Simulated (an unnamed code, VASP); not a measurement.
# Pt in VASP and in the unnamed code

The input INCAR:

```
PREC = Accurate ; ENCUT = 520
EDIFF = 1E-7 ; ISMEAR = -1
SIGMA = 0.1 ; LREAL = F
LASPH = T ; NELM = 100
ALGO = Normal ; ISIF = 2
LWAVE = F ; LCHARG = T
GGA = CA ; LELF = T
LVHAR = T ; NBANDS = 17
```

Contents of KPOINTS:

```
regular mesh
0
Gamma
  11 11 11
```

The input POSCAR:

```
Pt
1.0
    0.0000000000      2.7864523240      2.7864523240
    2.7864523240      0.0000000000      2.7864523240
    2.7864523240      2.7864523240      0.0000000000
Pt
2
Direct
    0.1250000000      0.1250000000      0.1250000000
    0.8750000000      0.8750000000      0.8750000000
```

Input for the unnamed code:

```yaml
crystal:
  lattice:
    - [0.0, 2.786452324, 2.786452324]
    - [2.786452324, 0.0, 2.786452324]
    - [2.786452324, 2.786452324, 0.0]
  atoms:
    - { symbol: Pt, position: [0.125, 0.125, 0.125] }
    - { symbol: Pt, position: [0.875, 0.875, 0.875] }
hamiltonian:
  xc: lda
  pseudopotentials:
    kind: paw
    paw:
      Pt: "pseudopotentials/Pt.paw"
basis:
  ecutwfc: 420
  fft_grid_basis: typed
kpoints:
  mp_grid: { grid: [11, 11, 11], shift: [0, 0, 0] }
magnetization:
  spin_polarized: false
scf:
  occupations: { method: fermi_dirac, width: 0.1 }
  lower_state_search: "off"
output:
  stress: true
```

Alike in both runs: task single point; functional LDA; k mesh 11 × 11 × 11; occupations fermi-dirac, width 0.1 eV; no spin polarisation.

|  | VASP | unnamed code |
| --- | --- | --- |
| version | VASP 6.6.1 | unnamed code |
| potentials or method | VASP PAW LDA potentials, release 64 (Pt), cutoff 520 eV | plane waves (420 eV) with PAW, scalar-relativistic |
| valence electrons in the cell | 20 | 36 |

The unnamed code gave:

| Item | Value |
| --- | --- |
| pressure (GPa) | 6.6 |

**Question.** Estimate VASP's values.

**Answer.** Pressure (GPa): 6.5.

LDA's correlation is that of Perdew and Zunger in VASP and of Perdew and Wang (1992) in the unnamed code. VASP's potentials hold 20 valence electrons a cell and the unnamed code's 36, so a difference there can come from the potentials and not from the codes.

Spin-orbit coupling is off throughout.
